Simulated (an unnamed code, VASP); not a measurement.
# KF in VASP and in the unnamed code

INCAR

```
PREC = Accurate
ENCUT = 600
EDIFF = 1E-6
ISMEAR = 0
SIGMA = 0.05
LREAL = F
LASPH = T
NELM = 100
ALGO = Normal
ISIF = 3
LWAVE = F
LCHARG = F
GGA = PE
IBRION = 2
NSW = 100
EDIFFG = -0.01
```

Contents of KPOINTS:

```
Automatic mesh
0
Gamma
  8 8 8
```

POSCAR

```
KF
1.0
    3.2752015765     -0.0277323955      0.0291703866
   -0.0277323955      3.2430615923     -0.0078234100
    0.0291703866     -0.0078234100      3.2586018311
K F
1 1
Direct
    0.0015566163     -0.0034604472     -0.0008218528
    0.4984433837      0.5034604472      0.5008218528
```

Input for the unnamed code:

```yaml
crystal:
  lattice:
    - [3.2752015765, -0.0277323955, 0.0291703866]
    - [-0.0277323955, 3.2430615923, -0.00782341]
    - [0.0291703866, -0.00782341, 3.2586018311]
  atoms:
    - { symbol: K, position: [0.0015566163, -0.0034604472, -0.0008218528] }
    - { symbol: F, position: [0.4984433837, 0.5034604472, 0.5008218528] }
basis:
  ecutwfc: 420
kpoints:
  mp_grid: { grid: [8, 8, 8] }
hamiltonian:
  xc: pbe
scf:
  occupations: { method: gaussian, width: 0.05 }
output:
  forces: true
  stress: true
  eigenvalues: true
relax:
  adjacent_minimum: "off"
  f_tol: 0.01
  max_steps: 80
  cell: { stress_tol: 0.1 }
```

Change from the starting cell: cell sheared at random, sigma 0.01, atoms nudged by 0.01 Å; relaxed back.

Alike in both runs: task relaxation of cell and atoms; functional PBE; k mesh 8 × 8 × 8; occupations gaussian, width 0.05 eV; no spin polarisation.

```csv
,VASP,unnamed code
version,VASP 6.6.1,unnamed code
potentials or method,"VASP PAW PBE potentials, release 64 (K_sv, F)","scalar-relativistic, plane waves, PAW"
plane-wave cutoff (eV),600,420
valence electrons in the cell,16,16
```

```tsv
	VASP	unnamed code	unnamed code less VASP
gap on the k mesh at the Fermi level, each at its own relaxed structure (eV)	6.27	6.27	+0.001
relaxed volume (Å³/atom)	17.27	17.31	+0.038
relaxed length of the cell vector where the two differ most in proportion (Å)	3.256	3.260	+0.0043
```

Time and hardware:

|  | VASP | unnamed code |
| --- | --- | --- |
| wall time | not given | 20 s |
| run on | 1 core | 4 threads |
| processor | Intel Xeon 6975P-C (Granite Rapids) | Arm Neoverse N1 |
| launch command | `mpirun -np 1 vasp_std > vasp.out` | `dft run input.yaml --threads 4 --pin off --max-ram 5120MiB --backend cpu --events-out ev --progress --plain --runs-dir out` |

Each time is that of a single run on a shared host, so it is rough. The unnamed code's time covers its whole relaxation, of 4 steps. The unnamed code was a development build. These times show the scale of the cost.
